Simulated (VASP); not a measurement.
Crystal: Ta.

```
Ta
1.0
    -1.65128    1.65128    1.65128
     1.65128   -1.65128    1.65128
     1.65128    1.65128   -1.65128
Ta
1
Direct
  0.00000 0.00000 0.00000
```

Base run:

| Property | Result |
| --- | --- |
| Program | VASP 6.6.1 |
| Functional | PBE |
| Potentials or basis | VASP PAW PBE potentials, release 64 (Ta_pv) |
| Cutoff | 500 eV |
| k mesh | 14 × 14 × 14 |
| Occupations | gaussian, width 0.1 eV |
| Spin | no spin polarisation |

Its results: band gap on the k mesh zero (an odd number of electrons rules out a gap without spin polarisation); pressure 3.2 GPa.

Task: The run is repeated on the same cell with these changes: k mesh from 14 × 14 × 14 to 6 × 6 × 6. What comes out?

Result: Band gap on the k mesh zero (an odd number of electrons rules out a gap without spin polarisation); pressure 5.5 GPa.

Caveats: some runs use coarse meshes; spin-orbit coupling is left out, which moves the levels of the heavy elements; the cell stands under pressure (at least some runs).

Time and hardware: of two timed runs behind this (PBE single point), the shorter took 3.9 s of wall time and the longer 9.1 s, on one MPI rank of Intel Xeon 8481C. Launch command: `mpirun -np 1 vasp_std > vasp.out`. The hosts were shared with other jobs, which can slow a run.
